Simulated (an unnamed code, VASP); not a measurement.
# Two plane-wave programs on LuH4

```
Lu H
1.0
    -2.38245    2.38245    2.38245
     2.38245   -2.38245    2.38245
     2.38245    2.38245   -2.38245
Lu H
1 4
Direct
  0.00000 0.00000 0.00000
  0.50000 0.50000 0.50000
  0.00000 0.00000 0.50000
  0.00000 0.50000 0.00000
  0.50000 0.00000 0.00000
```

Alike in both runs: task relaxation of cell and atoms; functional PBE; k mesh 12 × 12 × 12; occupations gaussian, width 0.1 eV; no spin polarisation.

|  | VASP | unnamed code |
| --- | --- | --- |
| version | VASP 6.6.1 | unnamed code |
| potentials or method | VASP PAW PBE potentials, release 64 (Lu, H) | scalar-relativistic, plane waves, PAW |
| plane-wave cutoff (eV) | 600 | 420 |
| valence electrons in the cell | 29 | 29 |

|  | VASP | unnamed code | unnamed code less VASP |
| --- | --- | --- | --- |
| gap on the k mesh at the Fermi level, each at its own relaxed structure (eV) | none | none | - |
| relaxed volume (Å³/atom) | 10.89 | 10.83 | -0.052 |
| relaxed length of the cell vector where the two differ most in proportion (Å) | 4.135 | 4.129 | -0.0066 |

A gap of «none» marks a metal or a gap that the smearing closes.

Spin-orbit coupling is off throughout.

How long it took:

- unnamed code: 19 s of wall time on 1 thread of an Arm Neoverse V2, started by `dft run input.yaml --threads 1 --pin off --max-ram 2560MiB --backend cpu --events-out ev --progress --plain --runs-dir out`.

Each time is that of a single run on a host shared with other jobs, which can slow it. The unnamed code's time covers its whole relaxation, of 4 steps. The unnamed code was a development build. These times show the scale of the cost.
